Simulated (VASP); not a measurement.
# CaGe2N3 (P-3m1) in VASP: single point with PBE

Aim: the single point of CaGe2N3 with PBE.

Everything below comes from runs of VASP 6.6.1. Logs are shortened: lines on timing, memory, paths and dates and some standing lists are left out, and cuts for length are marked.

## 1. The cell of the first run

It takes space group P-3m1 (No. 164, trigonal). The conventional cell has a = 3.793 Å, b = 3.793 Å, c = 7.975 Å, α = 90.00°, β = 90.00°, γ = 120.00°. Ca (site symmetry -3m) has 6 Ge at 3.12 Å and 6 Ca at 3.79 Å within 4.1 Å. Ge (site symmetry 3m) has 3 N at 2.08 Å within 2.8 Å. N (site symmetry 2/m) has 4 N at 1.90 Å and 2 Ge at 2.08 Å within 2.5 Å.

The cell was generated, and may not be a known phase.

## 2. Single point, PBE

File INCAR:

```
  ALGO = Normal
  EDIFF = 1E-6
  ENCUT = 600
  GGA = PE
  GGA_COMPAT = F
  ISIF = 2
  ISMEAR = 0
  LASPH = T
  LCHARG = T
  LELF = T
  LREAL = F
  LVHAR = T
  LWAVE = F
  NBANDS = 36
  NELM = 120
  PREC = Accurate
  SIGMA = 0.2
```

File KPOINTS:

```
k-points
0
Gamma
  5 5 2
```

File POSCAR:

```
CaGe2N3
1.0
    3.7932497674      0.0000000000      0.0000000000
   -1.8966248837      3.2850506615      0.0000000000
    0.0000000000      0.0000000000      7.9749813625
Ca Ge N
1 2 3
Direct
    0.0000000000      0.0000000000      0.5000000000
    0.3333333333      0.6666666667      0.2217586645
    0.6666666667      0.3333333333      0.7782413355
    0.5000000000      0.0000000000      0.0000000000
    0.0000000000      0.5000000000      0.0000000000
    0.5000000000      0.5000000000      0.0000000000
```

Potentials or basis: VASP PAW PBE potentials, release 64 (Ca_sv, Ge_d, N).

The run is started by

```
> cat potpaw_PBE.64/Ca_sv/POTCAR potpaw_PBE.64/Ge_d/POTCAR potpaw_PBE.64/N/POTCAR > POTCAR
> mpirun -np 1 vasp_std > vasp.out
```

OUTCAR:

```text
EDIFF = 1E-6
   ENCUT = 600
   GGA = PE
   ISIF = 2
   ISMEAR = 0
   LASPH = T
   LREAL = F
   NELM = 120
   PREC = Accurate

 ion  position               nearest neighbor table
   1  0.000  0.000  0.500-
   2  0.333  0.667  0.222-   5 2.08   4 2.08   6 2.08
   3  0.667  0.333  0.778-   5 2.08   4 2.08   6 2.08
   4  0.500  0.000  0.000-   2 2.08   3 2.08
   5  0.000  0.500  0.000-   2 2.08   3 2.08
   6  0.500  0.500  0.000-   2 2.08   3 2.08

  LATTYP: Found a hexagonal cell.
 ALAT       =     3.7932497674
 C/A-ratio  =     2.1024139858

  Lattice vectors:

 A1 = (   3.7932497674,   0.0000000000,   0.0000000000)
 A2 = (  -1.8966248837,   3.2850506615,   0.0000000000)
 A3 = (   0.0000000000,   0.0000000000,   7.9749813625)

Analysis of symmetry for initial positions (statically):
=====================================================================
 Subroutine PRICEL returns:
 Original cell was already a primitive cell.

 Routine SETGRP: Setting up the symmetry group for a
 hexagonal supercell.

 Subroutine GETGRP returns: Found 12 space group operations
 (whereof 12 operations were pure point group operations)
 out of a pool of 24 trial point group operations.

The static configuration has the point symmetry D_3d.

Analysis of symmetry for dynamics (positions and initial velocities):
=====================================================================
 Subroutine PRICEL returns:
 Original cell was already a primitive cell.

 Routine SETGRP: Setting up the symmetry group for a
 hexagonal supercell.

 Subroutine GETGRP returns: Found 12 space group operations
 (whereof 12 operations were pure point group operations)
 out of a pool of 24 trial point group operations.

The dynamic configuration has the point symmetry D_3d.

 Subroutine INISYM returns: Found 12 space group operations
 (whereof 12 operations are pure point group operations),
 and found     1 'primitive' translations

----------------------------------------------------------------------------------------

                                     Primitive cell

  volume of cell :      99.3764

  direct lattice vectors                    reciprocal lattice vectors
     3.793249767  0.000000000  0.000000000     0.263626194  0.152204654  0.000000000
    -1.896624884  3.285050662  0.000000000     0.000000000  0.304409308  0.000000000
     0.000000000  0.000000000  7.974981363     0.000000000  0.000000000  0.125392143

  length of vectors
     3.793249767  3.793249767  7.974981363     0.304409308  0.304409308  0.125392143

  position of ions in fractional coordinates (direct lattice)
     0.000000000  0.000000000  0.500000000
     0.333333333  0.666666667  0.221758665
     0.666666667  0.333333333  0.778241335
     0.500000000  0.000000000  0.000000000
     0.000000000  0.500000000  0.000000000
     0.500000000  0.500000000  0.000000000

  ion indices of the primitive-cell ions
   primitive index   ion index
                 1           1
                 2           2
                 3           3
                 4           4
                 5           5
                 6           6

----------------------------------------------------------------------------------------

 KPOINTS: k-points

Automatic generation of k-mesh.
 Grid dimensions read from file:
 generate k-points for:    5    5    2

 Generating k-lattice:

  Cartesian coordinates                     Fractional coordinates (reciprocal lattice)
     0.052725239  0.030440931  0.000000000     0.200000000 -0.000000000  0.000000000
     0.000000000  0.060881862  0.000000000     0.000000000  0.200000000  0.000000000
     0.000000000  0.000000000  0.062696071     0.000000000  0.000000000  0.500000000

  Length of vectors
     0.060881862  0.060881862  0.062696071

  Shift w.r.t. Gamma in fractional coordinates (k-lattice)
     0.000000000  0.000000000  0.000000000

 Subroutine IBZKPT returns following result:
 ===========================================

 Found     10 irreducible k-points:

 Following reciprocal coordinates:
            Coordinates               Weight
  0.000000  0.000000  0.000000      1.000000
  0.200000  0.000000  0.000000      6.000000
  0.400000  0.000000  0.000000      6.000000
  0.200000  0.200000  0.000000      6.000000
  0.400000  0.200000  0.000000      6.000000
  0.000000  0.000000  0.500000      1.000000
  0.200000  0.000000  0.500000      6.000000
  0.400000  0.000000  0.500000      6.000000
  0.200000  0.200000  0.500000      6.000000
  0.400000  0.200000  0.500000      6.000000
   k-points           NKPTS =     10   k-points in BZ     NKDIM =     10   number of bands    NBANDS=     36
   number of dos      NEDOS =    301   number of ions     NIONS =      6
   total plane-waves  NPLWV =  57600
   dimension x,y,z NGX =    30 NGY =   30 NGZ =   64
   dimension x,y,z NGXF=    60 NGYF=   60 NGZF=  128
   ions per type =               1   2   3
   NGX,Y,Z   is equivalent  to a cutoff of  13.15, 13.15, 13.34 a.u.
   NGXF,Y,Z  is equivalent  to a cutoff of  26.30, 26.30, 26.68 a.u.
 SYSTEM =  unknown system
   PREC   = accura    normal or accurate (medium, high low for compatibility)
   ISTART =      0    job   : 0-new  1-cont  2-samecut
   ICHARG =      2    charge: 1-file 2-atom 10-const
   ISPIN  =      1    spin polarized calculation?
   LNONCOLLINEAR =      F non collinear calculations
   LSORBIT =      F    spin-orbit coupling
   LASPH  =      T    aspherical Exc in radial PAW
   ENCUT  =  600.0 eV  44.10 Ry    6.64 a.u.   7.58  7.58 15.93*2*pi/ulx,y,z
   NELM   =    120;   NELMIN=  2; NELMDL= -5     # of ELM steps
   EDIFF  = 0.1E-05   stopping-criterion for ELM
   LREAL  =      F    real-space projection
   EDIFFG = 0.1E-04   stopping-criterion for IOM
   NSW    =      0    number of steps for IOM
   IBRION =     -1    ionic relax: 0-MD 1-quasi-New 2-CG
   NFREE  =      0    steps in history (QN), initial steepest desc. (CG)
   ISIF   =      2    stress and relaxation
   ISYM   =      2    0-nonsym 1-usesym 2-fastsym
   POTIM  = 0.5000    time-step for ionic-motion
   TEBEG  =    0.0;   TEEND  =   0.0 temperature during run
   PSTRESS=    0.0 pullay stress
   NELECT =      53.0000    total number of electrons
   NUPDOWN=      -1.0000    fix difference up-down
   EMIN   =  10.00;   EMAX   =-10.00  energy-range for DOS
   EFERMI =   0.00;   METHOD = LEGACY
   ISMEAR =     0;   SIGMA  =   0.20  broadening in eV -4-tet -1-fermi 0-gaus
   EFERMI_NEDOS =   21; number of points for ismear=-14 and -15
   IALGO  =     38    algorithm
   IMIX   =      4    mixing-type and parameters
     AMIX     =   0.40;   BMIX     =  1.00
     AMIX_MAG =   1.60;   BMIX_MAG =  1.00
  volume/ion in A,a.u.               =      16.56       111.77
  Fermi-wavevector in a.u.,A,eV,Ry     =   1.327616  2.508830 23.981133  1.762564
  Thomas-Fermi vector in A             =   2.456915
   LORBIT       =      0    0 simple, 1 ext, 2 COOP (PROOUT), +10 PAW based schemes
   GGA     = PE    functional components
   LHFCALC =     F    Hartree Fock is set to
   AEXX    =    0.0000 exact exchange contribution
   IVDW    =     0    specifies the selected vdW correction
   LEPSILON=     F    determine dielectric tensor
   LRPA    =     F    only Hartree local field effects (RPA)
 non-spin polarized calculation
 Gauss-broadening in eV      SIGMA  =   0.20
  energy-cutoff  :      600.00
  volume of cell :       99.38
 maximum number of plane-waves:      3340
 NGX is ok and might be reduce to    30

 number of electron      53.0000020 magnetization

 Free energy of the ion-electron system (eV)
  ---------------------------------------------------
  ext. energy  EPLUGINS =         0.00000000
  ---------------------------------------------------
  free energy    TOTEN  =       -27.96153326 eV

  energy without entropy =      -27.91399588  energy(sigma->0) =      -27.93776457

 E-fermi :   4.7113     XC(G=0): -10.0681

 val. band max:        4.6815867099   @ k =   0.4000   0.0000   0.0000
 cond. band min:       4.7266651670   @ k =   0.2000   0.2000   0.0000
 fundamental gap:      0.0450784571
 Fermi energy:         4.7112618512

 k-point     1 :       0.0000    0.0000    0.0000
  band No.  band energies     occupation
      1     -36.6978      2.00000
      2     -20.3772      2.00000
      3     -20.3486      2.00000
      4     -20.3486      2.00000
      5     -20.3478      2.00000
      6     -20.3439      2.00000
[... 28 lines left out ...]
     35      10.0038      0.00000
     36      10.0054      0.00000

 k-point     2 :       0.2000    0.0000    0.0000
  band No.  band energies     occupation
      1     -36.6927      2.00000
      2     -20.3751      2.00000
      3     -20.3546      2.00000
      4     -20.3480      2.00000
      5     -20.3450      2.00000
      6     -20.3432      2.00000
[... 28 lines left out ...]
     35       8.9883      0.00000
     36       9.2800      0.00000

 k-point     3 :       0.4000    0.0000    0.0000
  band No.  band energies     occupation
      1     -36.6844      2.00000
      2     -20.3697      2.00000
      3     -20.3617      2.00000
      4     -20.3478      2.00000
      5     -20.3468      2.00000
      6     -20.3404      2.00000
[... 28 lines left out ...]
     35       9.2356      0.00000
     36       9.5840      0.00000
[... 196 lines left out ...]
 k-point     9 :       0.2000    0.2000    0.5000
  band No.  band energies     occupation
      1     -36.6860      2.00000
      2     -20.3711      2.00000
      3     -20.3587      2.00000
      4     -20.3493      2.00000
      5     -20.3435      2.00000
      6     -20.3435      2.00000
[... 28 lines left out ...]
     35       8.8554      0.00000
     36       8.8722      0.00000

 k-point    10 :       0.4000    0.2000    0.5000
  band No.  band energies     occupation
      1     -36.6818      2.00000
      2     -20.3665      2.00000
      3     -20.3646      2.00000
      4     -20.3507      2.00000
      5     -20.3430      2.00000
      6     -20.3401      2.00000
[... 28 lines left out ...]
     35       8.5465      0.00000
     36       9.1276      0.00000

------------------------ aborting loop because EDIFF is reached ----------------------------------------

  FORCE on cell =-STRESS in cart. coord.  units (eV):
  Direction    XX          YY          ZZ          XY          YZ          ZX
  --------------------------------------------------------------------------------------
  -------------------------------------------------------------------------------------
  Total        0.2145717      0.2145717      0.5081924      0.0000000      0.0000000      0.0000000
  in kB        3.4593920      3.4593920      8.1932376      0.0000000      0.0000000      0.0000000
  external PRESSURE =       5.0373406 kB  Pullay stress =       0.0000000 kB

 VOLUME and BASIS-vectors are now :
 -----------------------------------------------------------------------------
  energy-cutoff  :      600.00
  volume of cell :       99.38
      direct lattice vectors                 reciprocal lattice vectors
     3.793249767  0.000000000  0.000000000     0.263626194  0.152204654  0.000000000
    -1.896624884  3.285050662  0.000000000     0.000000000  0.304409308  0.000000000
     0.000000000  0.000000000  7.974981363     0.000000000  0.000000000  0.125392143

 POSITION                                       TOTAL-FORCE (eV/Angst)
 -----------------------------------------------------------------------------------
      0.00000      0.00000      3.98749        -0.000000      0.000000      0.000000
     -0.00000      2.19003      1.76852         0.000000     -0.000000      0.059214
      1.89662      1.09502      6.20646        -0.000000      0.000000     -0.059214
      1.89662      0.00000      0.00000        -0.000000      0.000000      0.000000
     -0.94831      1.64253      0.00000        -0.000000      0.000000      0.000000
      0.94831      1.64253      0.00000        -0.000000      0.000000      0.000000
 -----------------------------------------------------------------------------------
    total drift:                                0.000000     -0.000000     -0.000000

  FREE ENERGIE OF THE ION-ELECTRON SYSTEM (eV)
  ---------------------------------------------------
  free  energy   TOTEN  =       -27.9615332580 eV

  energy  without entropy=      -27.9139958782  energy(sigma->0) =      -27.93776457
```

Wall time 2.4 min (1 thread of Intel Xeon 8481C, shared host); peak memory 0.24 GiB.

What came out:

```yaml
Free_energy: -27.9615 eV
Pressure: 0.5 GPa
Largest_force: 0.059 eV/Å
Band_gap_on_the_k_mesh: zero (an odd number of electrons rules out a gap without spin polarisation)
```

Forces on the atoms (eV/Å):
```
Ca   0.000  0.000  0.000
Ge   0.000  0.000  0.059
Ge   0.000  0.000 -0.059
N    0.000  0.000  0.000
N    0.000  0.000  0.000
N    0.000  0.000  0.000
```

Stress tensor (GPa, compression positive):
```
0.35 0.00 0.00
0.00 0.35 0.00
0.00 0.00 0.82
```

Levels at points of the mesh, in eV from the Fermi level:
```tsv
k point	band 22	band 23	band 24	band 25	band 26	band 27	band 28	band 29	band 30	band 31
(0.00, 0.00, 0.00)	-5.93	-4.45	-2.37	-2.37	-1.34	1.68	1.68	3.14	3.27	3.27
(0.00, 0.00, 0.50)	-5.93	-5.56	-2.39	-2.39	0.26	2.11	2.11	2.47	3.36	3.36
```

Caveat: the k points lie up to 0.39 Å⁻¹ apart, too coarse for converged energies and pressures of a metal; an odd number of electrons without spin polarisation forces a metal; a magnetic or distorted state may lie lower.

The gap in the log of VASP goes by the Fermi energy; the results here count the filled bands.